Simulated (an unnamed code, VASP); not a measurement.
## MgSe in VASP and in the unnamed code

```xyz
2
Lattice="0.0170 2.9813 2.9518 2.9813 0.0170 2.9518 2.9983 2.9983 0.0000" Properties=species:S:1:pos:R:3 pbc="T T T"
Mg    0.0000    0.0000    0.0068
Se    1.4991    1.4991    1.4691
```

Change from the starting cell: strained cell.

Alike in both runs: functional PBEsol; k mesh 6 × 6 × 6; occupations gaussian, width 0.02 eV; no spin polarisation.

The unnamed code relaxed the structure, and its values are those at the end. VASP's run is a single point on that final structure, the one shown.

```csv
,VASP,unnamed code
version,VASP 6.6.1,unnamed code
potentials or method,"VASP PAW PBE potentials, release 64 (Mg, Se)","scalar-relativistic, plane waves, PAW"
plane-wave cutoff (eV),600,420
valence electrons in the cell,8,26
```

|  | VASP | unnamed code | unnamed code less VASP |
| --- | --- | --- | --- |
| gap on the k mesh at the Fermi level (eV) | 2.48 | 2.48 | -0.003 |
| least direct gap on the mesh (eV) | 2.48 | 2.48 | -0.003 |
| pressure (GPa) | -0.1 | -0.1 | 0.00 |

VASP's potentials were made for PBE, not for PBEsol. VASP's potentials hold 8 valence electrons a cell and the unnamed code's 26, so a difference there can come from the potentials and not from the codes. The unnamed code's warnings: stress scf threshold loose.

Cost of the runs:

|  | VASP | unnamed code |
| --- | --- | --- |
| wall time | not given | 3.7 s |
| run on | 1 core | 4 threads |
| processor | Intel Xeon 8259CL | Arm Neoverse N1 |
| launch command | `mpirun -np 1 vasp_std > vasp.out` | `dft run input.yaml --threads 4 --pin off --max-ram 8192MiB --backend cpu --events-out ev --progress --plain --runs-dir out` |

Each run was timed once on a host shared with other jobs, which can slow it. The unnamed code's time covers its whole relaxation, of 2 steps. The unnamed code was a development build. These times show the scale of the cost.
